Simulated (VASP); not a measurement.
## RaCl2: relaxation of shape and atoms at fixed volume with PBE

The system is RaCl2.

```
CELL_PARAMETERS angstrom
4.88549 0.00000 0.00000
-2.44275 4.23096 0.00000
0.00000 0.00000 7.53899
ATOMIC_POSITIONS crystal
Ra 0.00000 0.00000 0.00000
Cl 0.33333 0.66667 0.19161
Cl 0.66667 0.33333 0.80839
```

- Program: VASP 6.6.1
- Task: relaxation of shape and atoms at fixed volume
- Functional: PBE
- Potentials or basis: VASP PAW PBE potentials, release 64 (Ra_sv, Cl)
- Cutoff: 600 eV
- k mesh: 6 × 6 × 4
- Occupations: gaussian, width 0.05 eV
- Spin: no spin polarisation
- Dipole correction: no
- Further INCAR settings: ALGO = Normal; EDIFF = 1e-07; IBRION = 2; EDIFFG = -0.01; NSW = 60; ISIF = 4

```json
{
  "Energy gained by relaxing": "2.6 meV/atom",
  "Ionic steps": "7",
  "Pressure after relaxing": "-0.1 GPa",
  "Band gap on the k mesh": "4.98 eV (least direct gap 5.01 eV)"
}
```

Forces on the atoms (eV/Å):
```
Ra   0.000  0.000  0.000
Cl   0.000  0.000 -0.002
Cl   0.000  0.000  0.002
```

The path:
```
step  energy change (eV)  largest force (eV/Å)  pressure (GPa)  volume (Å³)
   1              0.0000                0.0217            0.20       155.83
   2             -0.0022                0.0210            0.17       155.83
   3             -0.0066                0.0201            0.00       155.83
   4             -0.0044                0.0211           -0.33       155.83
   5             -0.0075                0.0203           -0.12       155.83
   6             -0.0076                0.0160           -0.10       155.83
   7             -0.0077                0.0024           -0.06       155.83
```

Final structure:
```
CELL_PARAMETERS angstrom
4.96293 0.00000 0.00000
-2.48147 4.29803 0.00000
0.00000 0.00000 7.30555
ATOMIC_POSITIONS crystal
Ra 0.00000 0.00000 0.00000
Cl 0.33333 0.66667 0.18965
Cl 0.66667 0.33333 0.81035
```

Levels at points of the mesh, in eV from the valence-band top:
```
           k point  band 10  band 11  band 12  band 13  band 14  band 15
(0.00, 0.00, 0.00)    -0.09    -0.09    -0.03     4.98     6.85     6.85
(0.50, 0.00, 0.00)    -0.21    -0.21    -0.12     6.09     6.67     7.63
(0.00, 0.00, 0.50)    -0.17    -0.10    -0.10     5.79     6.64     6.80
(0.50, 0.00, 0.50)    -0.20    -0.19    -0.05     6.25     7.12     7.79
```

Run time: 2.9 min on 1 thread of Intel(R) Xeon(R) 6975P-C (Granite Rapids), with other jobs on the host, peak memory 0.36 GiB.

Caveat: spin-orbit coupling is left out, which moves the levels of the heavy elements; this functional lacks dispersion, which binds layers or chains, so the pressure and a relaxed spacing across them are unreliable. A k mesh can miss the band edges.
